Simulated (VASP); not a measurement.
Write the native input for VASP 6.6.1 that does the following.

```yaml
Task: relaxation of cell and atoms
Functional: PBE
Potentials_or_basis: VASP PAW PBE potentials, release 64 (P, Ir)
Cutoff: 500 eV
k_mesh: 10 × 10 × 10
Occupations: gaussian, width 0.1 eV
Spin: no spin polarisation
Dipole_correction: no
Further_INCAR_settings: ALGO = Normal; EDIFF = 1e-07; IBRION = 2; EDIFFG = -0.01; NSW = 100; ISIF = 3
```

The structure of PIr3 lies in POSCAR:

```
PIr3
1.0
    4.3678669692      0.0000000000      0.0000000000
    0.0000000000      4.3678669692      0.0000000000
    0.0000000000      0.0000000000      4.3678669692
P Ir
1 3
Direct
    0.0000000000      0.0000000000      0.0000000000
    0.5000000000      0.0000000000      0.0000000000
    0.0000000000      0.5000000000      0.0000000000
    0.0000000000      0.0000000000      0.5000000000
```

These files were run (other wordings do the same):

INCAR

```
SYSTEM = PIr3
PREC = Accurate
ENCUT = 500
EDIFF = 1E-7
ISMEAR = 0
SIGMA = 0.1
LREAL = .FALSE.
LASPH = .TRUE.
NELM = 120
ALGO = Normal
ISIF = 3
LWAVE = .FALSE.
LCHARG = .FALSE.
GGA = PE
IBRION = 2
NSW = 100
EDIFFG = -0.01
GGA_COMPAT = .FALSE.
NELMIN = 4
```

KPOINTS

```
Automatic mesh
0
G
  10 10 10
  0 0 0
```

Potentials or basis: VASP PAW PBE potentials, release 64 (P, Ir).

The run is started by

```bash
$ cat potpaw_PBE.64/P/POTCAR potpaw_PBE.64/Ir/POTCAR > POTCAR
$ mpirun -np 1 vasp_std > vasp.out
```

Results of the run:

| Item | Value |
| --- | --- |
| Relaxed volume | 20.96 Å³/atom |
| Relaxed cell | a = 4.377 Å, b = 4.377 Å, c = 4.377 Å, α = 90.00°, β = 90.00°, γ = 90.00° |
| Space group after relaxing (to 0.1 Å) | Pm-3m (No. 221) |
| Energy gained by relaxing | 0.4 meV/atom |
| Ionic steps | 3 |
| Pressure after relaxing | 0.0 GPa |
| Band gap on the k mesh | zero (bands 16 and 17 overlap by 0.71 eV) |

Caveat: spin-orbit coupling is left out, which moves the levels of the heavy elements.

It took 2.3 min on 1 thread of Intel Xeon 8481C, with other jobs on the host, peak memory 0.24 GiB.
